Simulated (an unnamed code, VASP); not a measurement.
# One calculation of Be2ZnSO3, two programs

```
CELL_PARAMETERS angstrom
2.64315 -3.32119 -0.01495
2.65681 3.33231 -0.06241
-1.39781 -0.04200 5.51215
ATOMIC_POSITIONS crystal
Be 0.45135 0.01128 0.54731
Be 0.97575 0.40977 0.53060
Zn 0.69060 0.67021 0.88438
S 0.76216 0.77503 0.29248
O 0.72578 0.28152 0.68604
O 0.27606 0.73707 0.69240
O 0.11830 0.11511 0.36679
```

Change from the starting cell: cell x1, atoms moved at random (sigma 0.1 Å) and cell strained at random (1.5 %), then relaxed without symmetry.

Alike in both runs: task relaxation of cell and atoms; functional PBE; k mesh 4 × 4 × 4; occupations gaussian, width 0.1 eV; no spin polarisation.

```csv
,VASP,unnamed code
version,VASP 6.6.1,unnamed code
potentials or method,"VASP PAW PBE potentials, release 64 (Be, Zn, S, O)","scalar-relativistic, plane waves, PAW"
plane-wave cutoff (eV),600,420
valence electrons in the cell,40,40
```

|  | VASP | unnamed code | unnamed code less VASP |
| --- | --- | --- | --- |
| gap on the k mesh at the Fermi level, each at its own relaxed structure (eV) | 2.57 | 2.56 | -0.017 |
| relaxed volume (Å³/atom) | 13.92 | 13.97 | +0.049 |
| relaxed length of the cell vector where the two differ most in proportion (Å) | 5.670 | 5.697 | +0.0272 |

How long it took:

- unnamed code: 53 s of wall time on 1 thread of an Intel Xeon 6975P-C (Granite Rapids), started by `dft run input.yaml --threads 1 --pin off --max-ram 2560MiB --backend cpu --events-out ev --progress --plain --runs-dir out`.

Each time is that of a single run on a host shared with other jobs, which can slow it. The unnamed code's time covers its whole relaxation, of 10 steps. The unnamed code was a development build.
